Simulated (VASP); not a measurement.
Write the native input for VASP 6.6.1 that does the following.

```
Task                   : relaxation of cell and atoms
Functional             : PBEsol
Potentials or basis    : VASP PAW PBE potentials, release 64 (Cs_sv, P, Pb_d)
Cutoff                 : 600 eV
k mesh                 : 2 × 4 × 2
Occupations            : fermi-dirac, width 0.05 eV
Spin                   : no spin polarisation
Dipole correction      : no
Further INCAR settings : ALGO = Normal; EDIFF = 1e-07; IBRION = 2; EDIFFG = -0.01; NSW = 100; ISIF = 3
```

The structure of CsPPb lies in POSCAR:

```
CsPPb
1.0
    8.5161595694      0.0537458471     -0.0736614184
    0.0278215689      4.3191266244      0.0044675282
   -0.1157018638      0.0135559788     13.1698966501
Cs P Pb
4 4 4
Direct
    0.2565636081      0.0053601660      0.6852409782
    0.0129118344      0.5040149769      0.3055327887
    0.7469990904     -0.0076506102      0.6820431894
    0.4985118322      0.4801240458      0.3102733911
   -0.0038411488      0.0155166500      0.8898409154
    0.2417391658      0.5070051787      0.1173625328
    0.4957619686      0.0060616654      0.8880599346
    0.7546693556      0.4921584628      0.1178880052
    0.2510994755      0.5056859016      0.9175537739
   -0.0075863436      0.0189016144      0.0784317376
    0.7412225968      0.5267498801      0.9130207638
    0.4955246853     -0.0182023247      0.0839659403
```

These files were run (other wordings do the same):

INCAR

```
PREC = Accurate
ENCUT = 600
EDIFF = 1E-7
ISMEAR = -1
SIGMA = 0.05
LREAL = F
LASPH = T
NELM = 60
ALGO = Normal
ISIF = 3
LWAVE = F
LCHARG = F
GGA = PS
IBRION = 2
NSW = 100
EDIFFG = -0.01
LUSENCCL = F
```

KPOINTS

```
Automatic mesh
0
Gamma
  2 4 2
```

Potentials or basis: VASP PAW PBE potentials, release 64 (Cs_sv, P, Pb_d).

The run is started by

```console
$ cat potpaw_PBE.64/Cs_sv/POTCAR potpaw_PBE.64/P/POTCAR potpaw_PBE.64/Pb_d/POTCAR > POTCAR
$ mpirun -np 1 vasp_std > vasp.out
```

Results of the run:

* Relaxed volume: 39.86 Å³/atom
* Relaxed cell: a = 8.318 Å, b = 4.377 Å, c = 13.137 Å, α = 89.72°, β = 90.23°, γ = 89.80°
* Space group after relaxing (to 0.1 Å): P2_1 (No. 4)
* Energy gained by relaxing: 20.4 meV/atom
* Ionic steps: 32
* Pressure after relaxing: 0.0 GPa
* Largest force after relaxing: 0.010 eV/Å
* Band gap on the k mesh: zero (bands 56 and 57 overlap by 0.63 eV)

Caveat: the k points lie up to 0.38 Å⁻¹ apart in the final cell, too coarse for converged energies and pressures of a metal; the PAW data sets were made with another functional, which shifts forces and pressure a little; spin-orbit coupling is left out, which moves the levels of the heavy elements.

Wall time 40 min on 1 × NVIDIA H100 80GB with 1 thread of AMD EPYC 7R13 Processor (Zen 3) (shared host), peak memory 1.8 GiB.
